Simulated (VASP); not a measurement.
Wanted: the native input for a VASP 6.6.1 run.

```
Task                   : single point
Functional             : PBE
Potentials or basis    : VASP PAW PBE potentials, release 64 (Si, C)
Cutoff                 : 520 eV
k mesh                 : 4 × 4 × 2
Occupations            : fermi-dirac, width 0.01 eV
Spin                   : collinear spin
Dipole correction      : no
Further INCAR settings : LREAL = Auto; ALGO = Normal; EDIFF = 1e-07; NBANDS = 127
```

The structure of Si23C24 (a cell with a defect) lies in POSCAR:

```
Si23C24
1.0
    6.1900000000      0.0000000000      0.0000000000
   -3.0950000000      5.3606972494      0.0000000000
    0.0000000000      0.0000000000     15.1700000000
Si C
23 24
Direct
   -0.0030428061     -0.0060856122      0.1271741077
   -0.0030753015      0.5030726606      0.1271702357
    0.4999920313     -0.0000159374      0.1267907170
    0.5061479620      0.5030726606      0.1271702357
    0.0002453938      0.0004907875      0.6251888231
    0.0002450471      0.4997309524      0.6251852568
    0.4999940360     -0.0000119280      0.6244708848
    0.4994859053      0.4997309524      0.6251852568
    0.1666619349      0.3333238698      0.2917136090
    0.1674642248      0.8337375241      0.2937747736
    0.6662534283      0.3325068566      0.2937815364
    0.6662732992      0.8337375241      0.2937747736
    0.3312739973      0.1687121506      0.7915701976
    0.3312810038      0.6625620076      0.7915664663
    0.8374381533      0.1687121506      0.7915701976
    0.8333311836      0.6666623672      0.7909875037
    0.1737474884      0.8369115306      0.9534854548
    0.6631031908      0.3262063817      0.9534692556
    0.6631640423      0.8369115306      0.9534854548
    0.3329055372      0.1670758954      0.4590122663
    0.3329116535      0.6658233070      0.4590040076
    0.8341703581      0.1670758954      0.4590122663
    0.8333293278      0.6666586557      0.4591430176
   -0.0284636798     -0.0569273596      0.0048145346
   -0.0286303925      0.5285863770      0.0048279495
    0.4999920262     -0.0000159476      0.0001631041
    0.5572167695      0.5285863770      0.0048279495
   -0.0000861596     -0.0001723191      0.4999274348
   -0.0000835067      0.5000716167      0.4999220515
    0.4999948495     -0.0000103011      0.4988799672
    0.5001551234      0.5000716167      0.4999220515
    0.1666839080      0.3333678161      0.1634286732
    0.1687683509      0.8343844392      0.1696525267
    0.6656081150      0.3312162301      0.1696638190
    0.6656160883      0.8343844392      0.1696525267
    0.3338305628      0.1661460145      0.6658322875
    0.3338275394      0.6676550788      0.6658249260
    0.8323154518      0.1661460145      0.6658322875
    0.8333251648      0.6666503296      0.6665004610
    0.1666614860      0.3333229720      0.8263780736
    0.1678437712      0.8339125225      0.8312100128
    0.6660736440      0.3321472880      0.8312024199
    0.6660687512      0.8339125225      0.8312100128
    0.3326828815      0.1672965848      0.3340147853
    0.3326908492      0.6653816983      0.3340028601
    0.8346137033      0.1672965848      0.3340147853
    0.8333269444      0.6666538889      0.3342185509
```

This cell differs from its parent crystal: atoms taken out, then relaxed in part.

One way to write it, as run:

INCAR

```
  PREC = Accurate
  ENCUT = 520
  EDIFF = 1E-7
  ISMEAR = -1
  SIGMA = 0.01
  LREAL = Auto
  LASPH = True
  NELM = 150
  ALGO = Normal
  ISIF = 2
  LWAVE = False
  LCHARG = False
  ISPIN = 2
  MAGMOM = 0 0 0 0 0 0 0 0 0 0 0 0 0 0 0 0 0 0 0 0 0 0 0 0.5 0.5 0 0.5 0 0 0 0 0 0 0 0 0 0 0 0 0.5 0 0 0 0 0 0 0
  LORBIT = 11
  GGA = PE
  NBANDS = 127
  LUSENCCL = False
```

KPOINTS

```
regular mesh
0
Gamma
  4 4 2
```

Potentials or basis: VASP PAW PBE potentials, release 64 (Si, C).

Run with:

```bash
$ cat potpaw_PBE.64/Si/POTCAR potpaw_PBE.64/C/POTCAR > POTCAR
$ mpirun -np 1 vasp_std > vasp.out
```

It gave:

```yaml
Pressure: 1.3 GPa
Largest_force: 0.022 eV/Å
Band_gap_on_the_k_mesh: 0.47 eV
Net_moment: 0.00 μB per cell
Valence_electrons_inside_the_program's_atomic_spheres: Si 1.68, 1.66, 1.67, 1.71 (each value once); C 2.43, 2.52, 2.54, 2.50, 2.53, 2.47, 2.55 (each value once)
```

Caveat: the cell differs from its parent crystal (atoms taken out, then relaxed in part).

Wall time 4.4 min on 1 × NVIDIA H100 80GB with 1 thread of Intel Xeon 8481C (shared host), peak memory 2.1 GiB.
